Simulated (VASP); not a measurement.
Input of a VASP 6.6.1 run:

File INCAR:

```
SYSTEM = Ti12Si
  ALGO = Normal
  DIPOL = 0.5 0.5 0.344
  EDIFF = 1E-6
  ENCUT = 520
  GGA = PE
  IDIPOL = 3
  ISIF = 2
  ISMEAR = 0
  LASPH = .TRUE.
  LCHARG = .FALSE.
  LDIPOL = .TRUE.
  LREAL = .FALSE.
  LWAVE = .FALSE.
  NBANDS = 86
  NELM = 60
  PREC = Accurate
  SIGMA = 0.1
```

The input KPOINTS:

```
k-points
0
G
  5 6 1
  0 0 0
```

The input POSCAR:

```
Ti12Si
1.0
    5.8763264169      0.0000000000      0.0000000000
    0.0000000000      4.6504654180      0.0000000000
    0.0000000000      0.0000000000     21.2842241681
Ti Si
12 1
Direct
    0.0000000000      0.7500000000      0.1879326194
    0.5000000000      0.7500000000      0.1879326194
    0.2500000000      0.2500000000      0.2277825408
    0.7500000000      0.2500000000      0.2277825408
    0.2500000000      0.7500000000      0.3074823836
    0.7500000000      0.7500000000      0.3074823836
    0.0000000000      0.2500000000      0.3461292001
    0.5000000000      0.2500000000      0.3461292001
    0.0000000000      0.7500000000      0.4220680055
    0.5000000000      0.7500000000      0.4220680055
    0.2500000000      0.2500000000      0.4596937192
    0.7500000000      0.2500000000      0.4596937192
    0.2500000000      0.4166666667      0.5641453948
```

Potentials or basis: VASP PAW PBE potentials, release 64 (Ti_sv, Si).

Run with:

```console
$ cat potpaw_PBE.64/Ti_sv/POTCAR potpaw_PBE.64/Si/POTCAR > POTCAR
$ mpirun -np 1 vasp_std > vasp.out
```

(1) Predict the band gap on the k mesh.

(2) Predict the largest force.

## Answers

(1) zero (bands 74 and 75 overlap by 0.20 eV).

(2) 1.612 eV/Å.

Cost: the PBE single point behind this (13 atoms in its input) took 21 min of wall time on one MPI rank of Intel Xeon 6975P-C (Granite Rapids). The host was shared with other jobs, which can slow a run.
